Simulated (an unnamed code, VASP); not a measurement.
Ir in VASP and in the unnamed code

```xyz
2
Lattice="2.7149 0.0000 0.0000 -1.3574 2.3511 0.0000 0.0000 0.0000 4.4334" Properties=species:S:1:pos:R:3 pbc="T T T"
Ir    0.0000    1.5674    1.1083
Ir    1.3574    0.7837    3.3250
```

Alike in both runs: task relaxation of cell and atoms; functional r2SCAN; k mesh 13 × 13 × 7; occupations fermi-dirac, width 0.05 eV; collinear spin.

```csv
,VASP,unnamed code
version,VASP 6.6.1,unnamed code
potentials or method,"VASP PAW PBE potentials, release 64 (Ir)","plane waves (500 eV) with PAW, scalar-relativistic"
plane-wave cutoff (eV),600,500
valence electrons in the cell,18,34
```

|  | VASP | unnamed code | unnamed code less VASP |
| --- | --- | --- | --- |
| net moment per atom (μB) | 0.00 | 0.00 | 0.000 |
| relaxed volume (Å³/atom) | 14.36 | 14.27 | -0.095 |
| relaxed length of the cell vector where the two differ most in proportion (Å) | 4.442 | 4.431 | -0.0106 |

VASP's potentials were made for PBE, not for r2SCAN. VASP's potentials hold 18 valence electrons a cell and the unnamed code's 34, so a difference there can come from the potentials and not from the codes. The unnamed code's warnings: seeded moment not kept.

Neither program's run includes spin-orbit coupling.

Run times:

- unnamed code: 64 s of wall time on 2 threads of an Arm Neoverse V1, started by `dft run input.yaml --threads 2 --pin off --max-ram 6144MiB --backend cpu --events-out ev --progress --plain --runs-dir out`.

Each time is that of a single run on a shared host, so it is rough. The unnamed code's time covers its whole relaxation, of 6 steps. The unnamed code was a development build.
